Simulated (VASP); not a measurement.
# HfTeS (P3m1) in VASP: a series of runs, part 3 of 3

VASP 6.6.1. Earlier steps stand in the parts before.

## (5) Single point, LDA

This run uses another cell than the first one, of 20.38 Å³/atom, 1.248 times its volume.

File INCAR:

```
SYSTEM = HfTeS
PREC = Accurate ; ENCUT = 500
EDIFF = 1E-6 ; ISMEAR = -1
SIGMA = 0.05 ; LREAL = .False.
LASPH = .True. ; NELM = 120
ALGO = Normal ; ISIF = 2
LWAVE = .False. ; LCHARG = .False.
NBANDS = 18 ; GGA_COMPAT = .False.
```

File KPOINTS:

```
Automatic mesh
0
Gamma
  6 6 4
  0 0 0
```

File POSCAR:

```
HfTeS
1.0
    3.4857162110      0.0000000026      0.0000000000
   -1.7428581078      3.0187187878      0.0000000000
    0.0000000000      0.0000000000      5.8103520852
Hf Te S
1 1 1
Direct
    0.3333333333      0.6666666667      0.0302161644
    0.0000000000      0.0000000000      0.6966384418
    0.6666666667      0.3333333333      0.2731463938
```

Potentials or basis: VASP PAW LDA potentials, release 64 (Hf_pv, Te, S).

Started as:

```
$ cat potpaw_LDA.64/Hf_pv/POTCAR potpaw_LDA.64/Te/POTCAR potpaw_LDA.64/S/POTCAR > POTCAR
$ mpirun -np 1 vasp_std > vasp.out
```

OUTCAR:

```text
SYSTEM = HfTeS
   PREC = Accurate
   ENCUT = 500
   EDIFF = 1E-6
   ISMEAR = -1
   LREAL = .False.
   LASPH = .True.
   NELM = 120
   ISIF = 2

 ion  position               nearest neighbor table
   1  0.333  0.667  0.030-   3 2.46   3 2.46   3 2.46   2 2.79   2 2.79   2 2.79
   2  0.000  0.000  0.697-   1 2.79   1 2.79   1 2.79   3 3.18   3 3.18   3 3.18
   3  0.667  0.333  0.273-   1 2.46   1 2.46   1 2.46   2 3.18   2 3.18   2 3.18

  LATTYP: Found a hexagonal cell.
 ALAT       =     3.4857162110
 C/A-ratio  =     1.6669033660

  Lattice vectors:

 A1 = (   3.4857162110,   0.0000000026,   0.0000000000)
 A2 = (  -1.7428581078,   3.0187187878,   0.0000000000)
 A3 = (   0.0000000000,   0.0000000000,   5.8103520852)

Analysis of symmetry for initial positions (statically):
=====================================================================
 Subroutine PRICEL returns:
 Original cell was already a primitive cell.

 Routine SETGRP: Setting up the symmetry group for a
 hexagonal supercell.

 Subroutine GETGRP returns: Found  6 space group operations
 (whereof  6 operations were pure point group operations)
 out of a pool of 24 trial point group operations.

The static configuration has the point symmetry C_3v.

Analysis of symmetry for dynamics (positions and initial velocities):
=====================================================================
 Subroutine PRICEL returns:
 Original cell was already a primitive cell.

 Routine SETGRP: Setting up the symmetry group for a
 hexagonal supercell.

 Subroutine GETGRP returns: Found  6 space group operations
 (whereof  6 operations were pure point group operations)
 out of a pool of 24 trial point group operations.

The dynamic configuration has the point symmetry C_3v.

 Subroutine INISYM returns: Found  6 space group operations
 (whereof  6 operations are pure point group operations),
 and found     1 'primitive' translations

[... 111 lines left out ...]
   EFERMI_NEDOS =   21; number of points for ismear=-14 and -15
   IALGO  =     38    algorithm
   IMIX   =      4    mixing-type and parameters
     AMIX     =   0.40;   BMIX     =  1.00
     AMIX_MAG =   1.60;   BMIX_MAG =  1.00
  volume/ion in A,a.u.               =      20.38       137.53
  Fermi-wavevector in a.u.,A,eV,Ry     =   1.164421  2.200437 18.447815  1.355876
  Thomas-Fermi vector in A             =   2.300959
   LORBIT       =      0    0 simple, 1 ext, 2 COOP (PROOUT), +10 PAW based schemes
   GGA     = CA    functional components
   LHFCALC =     F    Hartree Fock is set to
   AEXX    =    0.0000 exact exchange contribution
   IVDW    =     0    specifies the selected vdW correction
   LEPSILON=     F    determine dielectric tensor
   LRPA    =     F    only Hartree local field effects (RPA)
 non-spin polarized calculation
  energy-cutoff  :      500.00
  volume of cell :       61.14
 maximum number of plane-waves:      1574
 NGX is ok and might be reduce to    28
   NGX = 13   NGY = 13   NGZ = 21

 number of electron      22.0000001 magnetization

 Free energy of the ion-electron system (eV)
  ---------------------------------------------------
  ext. energy  EPLUGINS =         0.00000000
  ---------------------------------------------------
  free energy    TOTEN  =       -22.45928248 eV

  energy without entropy =      -22.44834374  energy(sigma->0) =      -22.45381311

 E-fermi :   7.5284     XC(G=0): -11.1388

 val. band max:        7.4355774499   @ k =   0.5000  -0.0000   0.0000
 cond. band min:       7.5551230841   @ k =   0.1667   0.0000   0.0000
 fundamental gap:      0.1195456342
 Fermi energy:         7.5283638401

 k-point     1 :       0.0000    0.0000    0.0000
  band No.  band energies     occupation
      1     -23.2128      2.00000
      2     -23.0583      2.00000
      3     -23.0583      2.00000
      4      -7.0041      2.00000
      5      -4.2259      2.00000
      6       0.6105      2.00000
[... 481 lines left out ...]
      5      -3.0299      2.00000
      6       2.3247      2.00000
[... 10 lines left out ...]
     17      14.6984      0.00000
     18      15.5165      0.00000

------------------------ aborting loop because EDIFF is reached ----------------------------------------

  FORCE on cell =-STRESS in cart. coord.  units (eV):
  Direction    XX          YY          ZZ          XY          YZ          ZX
  --------------------------------------------------------------------------------------
  -------------------------------------------------------------------------------------
  Total        3.8719135      3.8719135      3.9006315     -0.0000000      0.0000000      0.0000000
  in kB      101.4656617    101.4656617    102.2182348     -0.0000000      0.0000000      0.0000000
  external PRESSURE =     101.7165194 kB  Pullay stress =       0.0000000 kB

 VOLUME and BASIS-vectors are now :
 -----------------------------------------------------------------------------
  energy-cutoff  :      500.00
  volume of cell :       61.14
      direct lattice vectors                 reciprocal lattice vectors
     3.485716211  0.000000003  0.000000000     0.286885087  0.165633183  0.000000000
    -1.742858108  3.018718788  0.000000000    -0.000000000  0.331266365  0.000000000
     0.000000000  0.000000000  5.810352085     0.000000000  0.000000000  0.172106610

 POSITION                                       TOTAL-FORCE (eV/Angst)
 -----------------------------------------------------------------------------------
     -0.00000      2.01248      0.17557        -0.000000      0.000000      0.042555
      0.00000      0.00000      4.04771        -0.000000      0.000000     -0.041208
      1.74286      1.00624      1.58708         0.000000     -0.000000     -0.001346
 -----------------------------------------------------------------------------------
    total drift:                               -0.000000     -0.000000      0.000284

  FREE ENERGIE OF THE ION-ELECTRON SYSTEM (eV)
  ---------------------------------------------------
  free  energy   TOTEN  =       -22.4592824750 eV

  energy  without entropy=      -22.4483437353  energy(sigma->0) =      -22.45381311
```

OSZICAR:

```text
N       E                     dE             d eps       ncg     rms          rms(c)
DAV:   1     0.828528151791E+02    0.82853E+02   -0.10598E+04   864   0.106E+03
DAV:   2    -0.187793852368E+02   -0.10163E+03   -0.98918E+02  1144   0.229E+02
DAV:   3    -0.232873644225E+02   -0.45080E+01   -0.44853E+01  1102   0.405E+01
DAV:   4    -0.233374245105E+02   -0.50060E-01   -0.50010E-01  1088   0.503E+00
DAV:   5    -0.233383692596E+02   -0.94475E-03   -0.94472E-03  1104   0.643E-01    0.576E+01
DAV:   6    -0.225669589576E+02    0.77141E+00   -0.17076E+00   988   0.671E+00    0.379E+01
DAV:   7    -0.225079733811E+02    0.58986E-01   -0.10847E+00   984   0.579E+00    0.413E+00
DAV:   8    -0.224630223059E+02    0.44951E-01   -0.23703E-01   918   0.260E+00    0.159E+00
DAV:   9    -0.224595678511E+02    0.34545E-02   -0.23024E-02  1072   0.811E-01    0.795E-01
DAV:  10    -0.224592917816E+02    0.27607E-03   -0.27859E-03   984   0.297E-01    0.265E-01
DAV:  11    -0.224592849727E+02    0.68090E-05   -0.15164E-04  1044   0.677E-02    0.847E-02
DAV:  12    -0.224592824715E+02    0.25011E-05   -0.26452E-05  1032   0.276E-02    0.205E-02
DAV:  13    -0.224592824750E+02   -0.34840E-08   -0.28380E-06   946   0.101E-02
   1 F= -.22459282E+02 E0= -.22453813E+02  d E =-.109387E-01
```

Run time: 38 s. Hardware: 1 thread of AMD EPYC 7R13, shared host; peak memory 0.14 GiB.

What came out:

```yaml
Free_energy: -22.4593 eV
Pressure: 10.2 GPa
Largest_force: 0.043 eV/Å
Band_gap_on_the_k_mesh: zero (band 11 reaches 8.62 eV, above the bottom of band 12 at 7.21 eV)
```

Forces in eV/Å, atoms in the order of the input:
```
Hf   0.000  0.000  0.043
Te   0.000  0.000 -0.041
S    0.000  0.000 -0.001
```

Stress tensor (GPa, compression positive):
```
10.15  0.00  0.00
 0.00 10.15  0.00
 0.00  0.00 10.22
```

Caveat: spin-orbit coupling is left out, which moves the levels of the heavy elements.

## (6) Overview

```csv
cell,gap on the mesh (eV),pressure (GPa),largest force (eV/Å)
"a = 3.173, b = 3.173, c = 5.619 Å, angles 90.0, 90.0, 120.0°, 3 atoms",none,40.8,0.09
"a = 3.250, b = 3.250, c = 5.658 Å, angles 90.0, 90.0, 120.0°, 3 atoms",none,30.6,0.07
"a = 3.357, b = 3.357, c = 5.699 Å, angles 90.0, 90.0, 120.0°, 3 atoms",none,20.4,0.05
"a = 3.486, b = 3.486, c = 5.810 Å, angles 90.0, 90.0, 120.0°, 3 atoms",none,10.2,0.04
```

Alike in all rows: task single point; level LDA; potentials or basis VASP PAW LDA potentials, release 64 (Hf_pv, Te, S); no spin polarisation; k mesh 6 × 6 × 4; cutoff (eV) 500; smearing fermi-dirac 0.05 eV.

Caveats: some runs use coarse meshes; spin-orbit coupling is left out, which moves the levels of the heavy elements.

Absolute energies hang on the potentials; compare differences alone.
